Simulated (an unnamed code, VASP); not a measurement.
## TaSb4Au: VASP beside the unnamed code

```
Ta Sb Au
1.0
     0.00000    4.24199    4.24199
     4.24199    0.00000    4.24199
     4.24199    4.24199    0.00000
Ta Sb Au
1 4 1
Direct
  0.25000 0.25000 0.25000
  0.62470 0.62470 0.62470
  0.62470 0.62470 0.12589
  0.62470 0.12589 0.62470
  0.12589 0.62470 0.62470
  0.00000 0.00000 0.00000
```

Change from the starting cell: species swapped into the ErInCu4 type (F-43m, No. 216).

Alike in both runs: task relaxation of cell and atoms; functional PBE; k mesh 8 × 8 × 8; occupations gaussian, width 0.1 eV; no spin polarisation.

```csv
,VASP,unnamed code
version,VASP 6.6.1,unnamed code
potentials or method,"VASP PAW PBE potentials, release 64 (Ta_pv, Sb, Au)","scalar-relativistic, plane waves, PAW"
plane-wave cutoff (eV),600,420
valence electrons in the cell,42,92
```

|  | VASP | unnamed code | unnamed code less VASP |
| --- | --- | --- | --- |
| gap on the k mesh at the Fermi level, each at its own relaxed structure (eV) | none | none | - |
| relaxed volume (Å³/atom) | 25.48 | 25.48 | -0.005 |
| relaxed length of the cell vector where the two differ most in proportion (Å) | 6.002 | 6.002 | -0.0004 |

A gap of «none» marks a metal or a gap that the smearing closes. VASP's potentials hold 42 valence electrons a cell and the unnamed code's 92, so a difference there can come from the potentials and not from the codes.

Neither program's run includes spin-orbit coupling.

Run times:

|  | VASP | unnamed code |
| --- | --- | --- |
| wall time | not given | 89 s |
| run on | 1 core | 1 thread |
| processor | Intel Xeon 6975P-C (Granite Rapids) | Arm Neoverse V2 |
| launch command | `mpirun -np 1 vasp_std > vasp.out` | `dft run input.yaml --threads 1 --pin off --max-ram 2560MiB --backend cpu --events-out ev --progress --plain --runs-dir out` |

Each run was timed once on a host shared with other jobs, which can slow it. The unnamed code's time covers its whole relaxation, of 4 steps. The unnamed code was a development build. These times show the scale of the cost.
